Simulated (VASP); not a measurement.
Wanted: the native input for a VASP 6.6.1 run.

* Task: single point
* Functional: PBEsol
* Potentials or basis: VASP PAW PBE potentials, release 64 (C)
* Cutoff: 600 eV
* k mesh: 14 × 14 × 14
* Occupations: gaussian, width 0.05 eV
* Spin: non-collinear spin, zero start, spin-orbit coupling
* Starting moments: [[0.0, 0.0, 0.0], [0.0, 0.0, 0.0]] μB
* Dipole correction: no
* Further INCAR settings: ALGO = Normal; EDIFF = 1e-06; NBANDS = 20

The structure of C lies in POSCAR:

```
C
1.0
    0.0000000000      2.1869467782      3.1669703753
    1.2626096115      0.0000000000      3.1669703753
    1.2626096115      2.1869467782      0.0000000000
C
2
Direct
    0.1666700000      0.8333300000      0.1666700000
    0.8333300000      0.1666700000      0.8333300000
```

The input as run:

INCAR

```
  PREC = Accurate
  ENCUT = 600
  EDIFF = 1E-6
  ISMEAR = 0
  SIGMA = 0.05
  LREAL = False
  LASPH = True
  NELM = 200
  ALGO = Normal
  ISIF = 2
  LWAVE = False
  LCHARG = False
  MAGMOM = 0 0 0 0 0 0
  LORBIT = 11
  LSORBIT = True
  GGA_COMPAT = False
  LORBMOM = True
  GGA = PS
  NBANDS = 20
```

KPOINTS

```
Automatic mesh
0
Gamma
  14 14 14
```

Potentials or basis: VASP PAW PBE potentials, release 64 (C).

Run with:

```sh
$ cat potpaw_PBE.64/C/POTCAR > POTCAR
$ mpirun -np 1 vasp_ncl > vasp.out
```

Results of the run:

```
Pressure                                              : -19.7 GPa
Largest force                                         : 0.030 eV/Å
Net moment                                            : 0.00 μB per cell
Valence electrons inside the program's atomic spheres : C 2.55
```

Caveat: the stress differs along the axes, from -32 to 4 GPa; this functional lacks dispersion, which binds layers or chains, so the pressure and a relaxed spacing across them are unreliable; the PAW data sets were made with another functional, which shifts forces and pressure a little.

Wall time 8.2 min on 1 thread of Oxide Virtual Turin-like Processor, on a shared host, peak memory 0.35 GiB.
